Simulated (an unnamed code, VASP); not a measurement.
Cs in VASP and in the unnamed code

File POSCAR:

```
Cs
1.0
    9.8205050595      0.0000000000      0.0000000000
    0.0000000000      7.8033503955      0.0000000000
    0.0000000000      0.0000000000      5.1568941816
Cs
4
Direct
    0.1318870000      0.7500000000      0.8392310000
    0.6318870000      0.7500000000      0.6607690000
    0.8681130000      0.2500000000      0.1607690000
    0.3681130000      0.2500000000      0.3392310000
```

Contents of INCAR.step1:

```
SYSTEM = Cs
  ALGO = Normal
  EDIFF = 1E-4
  ENCUT = 520
  GGA = PE
  ISMEAR = 0
  LASPH = .True.
  LCHARG = .False.
  LREAL = .False.
  LWAVE = .True.
  NBANDS = 26
  NELM = 100
  PREC = Accurate
  SIGMA = 0.05
```

INCAR.step2

```
SYSTEM = Cs
  ALGO = Normal
  EDIFF = 1E-6
  ENCUT = 520
  ISIF = 2
  ISMEAR = 0
  ISTART = 1
  LASPH = .True.
  LCHARG = .False.
  LMIXTAU = .True.
  LREAL = .False.
  LWAVE = .False.
  METAGGA = R2SCAN
  NBANDS = 26
  NELM = 100
  PREC = Accurate
  SIGMA = 0.05
```

File KPOINTS:

```
k-points
0
Gamma
  4 4 6
  0 0 0
```

Input for the unnamed code:

```yaml
crystal:
  lattice:
    - [9.8205050595, 0.0, 0.0]
    - [0.0, 7.8033503955, 0.0]
    - [0.0, 0.0, 5.1568941816]
  atoms:
    - { symbol: Cs, position: [0.131887, 0.75, 0.839231] }
    - { symbol: Cs, position: [0.631887, 0.75, 0.660769] }
    - { symbol: Cs, position: [0.868113, 0.25, 0.160769] }
    - { symbol: Cs, position: [0.368113, 0.25, 0.339231] }
basis:
  ecutwfc: 500
  fft_grid_basis: typed
kpoints:
  mp_grid: { grid: [4, 4, 6] }
hamiltonian:
  xc: r2scan
  pseudopotentials: { kind: paw }
scf:
  occupations: { method: gaussian, width: 0.05 }
output:
  forces: true
  stress: true
  eigenvalues: true
  bader: true
  write_density: true
  volumetric_format: npy
  elf: true
```

Alike in both runs: task single point; functional r2SCAN; k mesh 4 × 4 × 6; occupations gaussian, width 0.05 eV; no spin polarisation.

|  | VASP | unnamed code |
| --- | --- | --- |
| version | VASP 6.6.1 | unnamed code |
| potentials or method | VASP PAW PBE potentials, release 64 (Cs_sv) | scalar-relativistic, plane waves, PAW |
| plane-wave cutoff (eV) | 520 | 500 |
| valence electrons in the cell | 36 | 36 |

```tsv
	VASP	unnamed code	unnamed code less VASP
gap on the k mesh at the Fermi level (eV)	none	none	-
pressure (GPa)	0.6	0.6	+0.01
rms of the force components (eV/Å)	0.006	0.006	-0.0001
```

VASP's potentials were made for PBE, not for r2SCAN. Atom by atom the forces differ by 0.000 eV/Å (rms over components). A gap of «none» marks a metal or a gap that the smearing closes.

Spin-orbit coupling is off throughout.

Time and hardware:

- unnamed code: 147 s of wall time on 1 thread of an Arm Neoverse N1, started by `dft run input.yaml --threads 1 --pin off --max-ram 2560MiB --backend cpu --events-out ev --progress --plain --runs-dir out`.

Each time is that of a single run on a shared host, so it is rough. A time includes anything else that the run computed. The unnamed code was a development build. These times show the scale of the cost.
